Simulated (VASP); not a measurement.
A run of VASP 6.6.1:

File INCAR:

```
SYSTEM = Ba2SeS
ALGO = Normal
EDIFF = 1E-6
ENCUT = 500
GGA = PS
GGA_COMPAT = .FALSE.
ISIF = 2
ISMEAR = 1
LASPH = .TRUE.
LCHARG = .FALSE.
LREAL = .FALSE.
LWAVE = .FALSE.
NBANDS = 24
NELM = 120
PREC = Accurate
SIGMA = 0.001
```

Contents of KPOINTS:

```
k-points
0
G
  4 4 4
  0 0 0
```

POSCAR

```
Ba2SeS
1.0
    4.6244860788      0.0000000000      0.0000000000
    0.0000000000      4.6244860788      0.0000000000
    0.0000000000      0.0000000000      6.5412104349
S Ba Se
1 2 1
Direct
    0.0000000000      0.0000000000      0.0000000000
    0.0000000000      0.0000000000      0.5000000000
    0.5000000000      0.5000000000      0.0000000000
    0.5000000000      0.5000000000      0.5000000000
```

Potentials or basis: VASP PAW PBE potentials, release 64 (S, Ba_sv, Se).

Launch:

```console
$ cat potpaw_PBE.64/S/POTCAR potpaw_PBE.64/Ba_sv/POTCAR potpaw_PBE.64/Se/POTCAR > POTCAR
$ mpirun -np 1 vasp_std > vasp.out
```

Hardware: 1 thread of Intel Xeon 8481C, on a shared host.

**Question.** How long does it take, and how much memory?

**Answer.** It took 54 s on 1 thread of Intel Xeon 8481C (shared host), peak memory 0.26 GiB. Counts: scf iterations 14, k points 18.
